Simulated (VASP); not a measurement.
A run of VASP 6.6.1 is set up as follows.

INCAR

```
SYSTEM = Cr2O3
  PREC = Accurate
  ENCUT = 600
  EDIFF = 1E-6
  ISMEAR = -1
  SIGMA = 0.06122561905347299
  LREAL = .False.
  LASPH = .True.
  NELM = 120
  ALGO = Normal
  ISIF = 2
  LWAVE = .False.
  LCHARG = .False.
  GGA = PE
  NBANDS = 53
  GGA_COMPAT = .False.
  KPAR = 4
```

KPOINTS

```
regular mesh
0
Gamma
  24 24 24
  0 0 0
```

File POSCAR:

```
Cr2O3
1.0
    4.6179264877      0.0000000000      0.0000000000
    0.0000000000      4.6179264877      0.0000000000
    0.0000000000      0.0000000000      4.6179264877
Cr O
4 6
Direct
    0.2500000000      0.2500000000      0.2500000000
    0.7500000000      0.7500000000      0.2500000000
    0.7500000000      0.2500000000      0.7500000000
    0.2500000000      0.7500000000      0.7500000000
    0.5000000000      0.0000000000      0.0000000000
    0.0000000000      0.5000000000      0.0000000000
    0.0000000000      0.0000000000      0.5000000000
    0.5000000000      0.5000000000      0.0000000000
    0.5000000000      0.0000000000      0.5000000000
    0.0000000000      0.5000000000      0.5000000000
```

Potentials or basis: VASP PAW PBE potentials, release 64 (Cr_pv, O).

Run with:

```console
$ cat potpaw_PBE.64/Cr_pv/POTCAR potpaw_PBE.64/O/POTCAR > POTCAR
$ mpirun -np 4 vasp_std > vasp.out
```

(1) Estimate the band gap on the k mesh.

(2) Estimate the pressure.

Results:

(1) zero (bands 42 and 43 overlap by 0.17 eV).

(2) -4.0 GPa.

Caveat: the cell stands under tension; the run has no spin polarisation; semilocal functionals often make such compounds metallic where correlation or magnetic order opens a gap, which also shifts bond lengths.

The PBE single point behind this (10 atoms in its input) took 7.8 min of wall time on 4 MPI ranks of AMD EPYC 9R45 (Zen 5). The host was shared with other jobs.
